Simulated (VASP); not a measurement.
Wanted: the native input for a VASP 6.6.1 run.

| Item | Value |
| --- | --- |
| Task | single point |
| Functional | LDA |
| Potentials or basis | VASP PAW LDA potentials, release 64 (H, Si, Al, Cl) |
| Cutoff | 400 eV |
| k mesh | 2 × 2 × 1 |
| Occupations | gaussian, width 0.05 eV |
| Spin | collinear spin |
| Starting moments | [0.0, 0.0, 0.0, 0.0, 0.0, 0.0, 0.0, 0.0, 0.0, 0.0, 0.0, 0.0, 0.0, 0.0, 0.0, 0.0, 0.0, 0.0, 0.0, 0.22, 0.0, 0.0, 0.0, 0.0, 0.0, 0.0, 0.0] μB |
| Dipole correction | no |
| Further INCAR settings | ALGO = Normal; EDIFF = 1e-06; NBANDS = 70; NELMDL = -8 |

The structure of AlSi16H7Cl3 lies in POSCAR:

```
AlSi16H7Cl3
1.0
    7.6791800000      0.0000000000      0.0000000000
    3.8395900000      6.6503650000      0.0000000000
    0.0000000000      0.0000000000     17.8687650000
H Si Al Cl
7 16 1 3
Direct
    0.1666666792      0.1666666416      0.0559635767
    0.6666666792      0.1666666416      0.0559635767
    0.1666666416      0.6666667168      0.0559635767
    0.6666666416      0.6666667168      0.0559635767
    0.4958121865     -0.0053839150      0.4388734196
    0.0073789646      0.4982559604      0.4393109988
    0.4784408948      0.5250725336      0.4309644231
    0.1666666792      0.1666666416      0.1399088857
    0.6666666792      0.1666666416      0.1399088857
    0.1666666416      0.6666667168      0.1399088857
    0.6666666416      0.6666667168      0.1399088857
   -0.1668709482      0.3339911418      0.1810508449
    0.3337837141      0.3329214261      0.1810995332
   -0.1669094716      0.8330980330      0.1813833245
    0.3341144672      0.8329454098      0.1798197581
   -0.1576102301      0.3300006842      0.3116990458
    0.3336337658      0.3285007665      0.3117143238
   -0.1651771493      0.8321341761      0.3118688393
    0.3342182752      0.8361516999      0.3097109397
    0.0032552486     -0.0031359181      0.3484867589
    0.5030904356     -0.0032396718      0.3549375684
    0.0032921306      0.5009212276      0.3553062005
    0.5031056384      0.4980618357      0.3447903087
    0.5962206281      0.4044594545      0.5170997548
    0.8186725227      0.1031173477      0.4953531484
    0.7047556587      0.5976641884      0.5427847979
    0.3326480484      0.4336392063      0.5607146325
```

The input as run:

INCAR

```
SYSTEM = AlSi16H7Cl3
PREC     = Accurate       ! precision mode
ENCUT    = 400            ! plane-wave cutoff, eV
EDIFF    = 1E-6           ! SCF threshold, eV
ISMEAR   = 0              ! smearing method
SIGMA    = 0.05           ! smearing width, eV
LREAL    = .False.        ! projectors in reciprocal space
LASPH    = .True.         ! aspherical terms in the spheres
NELM     = 200            ! most SCF steps
ALGO     = Normal         ! electronic algorithm
ISIF     = 2              ! what is computed and relaxed
LWAVE    = .False.        ! write WAVECAR
LCHARG   = .True.         ! write CHGCAR
ISPIN    = 2              ! spin polarisation
MAGMOM   = 0 0 0 0 0 0 0 0 0 0 0 0 0 0 0 0 0 0 0 0.22 0 0 0 0 0 0 0 ! initial moments
LORBIT   = 11             ! projections on sites
LELF     = .True.         ! ELF
LVHAR    = .True.       
NBANDS   = 70             ! bands
GGA_COMPAT= .False.      
NELMDL   = -8
```

KPOINTS

```
Automatic mesh
0
Gamma
  2 2 1
  0 0 0
```

Potentials or basis: VASP PAW LDA potentials, release 64 (H, Si, Al, Cl).

Launch:

```sh
$ cat potpaw_LDA.64/H/POTCAR potpaw_LDA.64/Si/POTCAR potpaw_LDA.64/Al/POTCAR potpaw_LDA.64/Cl/POTCAR > POTCAR
$ mpirun -np 1 vasp_std > vasp.out
```

Results of the run:

* Largest force: 0.156 eV/Å
* Band gap on the k mesh: 0.23 eV (least direct gap 0.42 eV)
* Net moment: 1.00 μB per cell
* Site moments: H +0.00, +0.01, -0.00 (each value once); Si -0.00, +0.03, +0.01, +0.00, +0.02, +0.22 (each value once); Al +0.00; Cl +0.04, +0.00, +0.01 μB
* Valence electrons inside the program's atomic spheres: H 0.55, 0.59 (each value once); Si 1.74, 1.72, 1.73, 1.69, 1.71 (each value once); Al 0.77; Cl 5.12, 5.13 (each value once)

Caveat: the k points lie up to 0.47 Å⁻¹ apart.

Wall time 18 min on 1 thread of Intel(R) Xeon(R) Platinum 8559C (Emerald Rapids), on a shared host, peak memory 0.7 GiB.
